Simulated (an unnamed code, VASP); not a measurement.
# One calculation of Bi2Se3, two programs

```
Bi Se
1.0
     2.08522    1.20390    9.60855
    -2.08522    1.20390    9.60855
     0.00000   -2.40780    9.60855
Bi Se
2 3
Direct
  0.40080 0.40080 0.40080
  0.59920 0.59920 0.59920
  0.00000 0.00000 0.00000
  0.21170 0.21170 0.21170
  0.78830 0.78830 0.78830
```

Change from the starting cell: volume scaled by 1.02, crystal datasets.

Alike in both runs: task electric field gradients; functional PBE; k mesh 6 × 6 × 6; occupations fermi-dirac, width 0.03 eV; no spin polarisation.

```csv
,VASP,unnamed code
version,VASP 6.6.1,unnamed code
potentials or method,"VASP PAW PBE potentials, release 64 (Bi_d, Se), cutoff 520 eV","all-electron PAW with datasets made for the crystal, scalar-relativistic"
```

The unnamed code gave:

```
pressure (GPa)                                       : 1.2
rms of the force components (eV/Å)                   : 0.045
size of Vzz on the site where it differs most (V/Å²) : 76.7
```

Question: Estimate VASP's values.

Answer: Pressure (GPa): 1.3; rms of the force components (eV/Å): 0.049; size of Vzz on the site where it differs most (V/Å²): 73.5.

Atom by atom the forces differ by 0.005 eV/Å (rms over components). The unnamed code ran all-electron here, and VASP with PAW potentials.

Neither program's run includes spin-orbit coupling.

Time and hardware:

- unnamed code: 11 s of wall time on 2 threads of an Intel Xeon Platinum 8375C (Ice Lake), started by `dft run input.yaml --threads 2 --pin off --max-ram 6144MiB --backend cpu --events-out ev --progress --plain --runs-dir out`.

Each time is that of a single run on a host shared with other jobs, which can slow it. A run may also have computed things that aren't shown. The unnamed code was a development build.
